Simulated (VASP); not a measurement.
Wanted: the native input for a VASP 6.6.1 run.

| Item | Value |
| --- | --- |
| Task | single point |
| Functional | PBE |
| Dispersion | D3(BJ) |
| Potentials or basis | VASP PAW PBE potentials, release 64 (Ti_sv, Sn_d, S) |
| Cutoff | 500 eV |
| k mesh | 12 × 12 × 4 |
| Occupations | fermi-dirac, width 0.15 eV |
| Spin | no spin polarisation |
| Dipole correction | no |
| Further INCAR settings | ALGO = Normal; EDIFF = 1e-06; NBANDS = 54 |

The structure of Ti2SnS lies in POSCAR:

```
Ti2SnS
1.0
    3.5059663629      0.0000000000      0.0000000000
   -1.7529831815      3.0362559351      0.0000000000
    0.0000000000      0.0000000000     13.4664854832
Ti Sn S
4 2 2
Direct
    0.6666666667      0.3333333333      0.9067246406
    0.3333333333      0.6666666667      0.0932753594
    0.3333333333      0.6666666667      0.4067246406
    0.6666666667      0.3333333333      0.5932753594
    0.6666666667      0.3333333333      0.2500000000
    0.3333333333      0.6666666667      0.7500000000
    0.0000000000      0.0000000000      0.0000000000
    0.0000000000      0.0000000000      0.5000000000
```

One way to write it, as run:

INCAR

```
ALGO     = Normal         # electronic algorithm
EDIFF    = 1E-6           # SCF threshold, eV
ENCUT    = 500            # plane-wave cutoff, eV
GGA      = PE             # functional
GGA_COMPAT= F            
ISIF     = 2              # what is computed and relaxed
ISMEAR   = -1             # smearing method
IVDW     = 12             # dispersion correction
LASPH    = T              # aspherical terms in the spheres
LCHARG   = F              # write CHGCAR
LREAL    = F              # projectors in reciprocal space
LWAVE    = F              # write WAVECAR
NBANDS   = 54             # bands
NELM     = 120            # most SCF steps
PREC     = Accurate       # precision mode
SIGMA    = 0.15           # smearing width, eV
```

KPOINTS

```
k-points
0
Gamma
  12 12 4
```

Potentials or basis: VASP PAW PBE potentials, release 64 (Ti_sv, Sn_d, S).

Command:

```console
$ cat potpaw_PBE.64/Ti_sv/POTCAR potpaw_PBE.64/Sn_d/POTCAR potpaw_PBE.64/S/POTCAR > POTCAR
$ mpirun -np 1 vasp_std > vasp.out
```

It gave:

```yaml
Pressure: -4.7 GPa
Largest_force: 0.012 eV/Å
Band_gap_on_the_k_mesh: zero (bands 44 and 45 overlap by 0.93 eV)
Dispersion_energy_per_atom: -0.520 eV
```

Caveat: three body term missing; the cell stands under tension; spin-orbit coupling is left out, which moves the levels of the heavy elements.

Run time: 12 min on 1 thread of Oxide Virtual Turin-like Processor, on a shared host, peak memory 0.46 GiB.
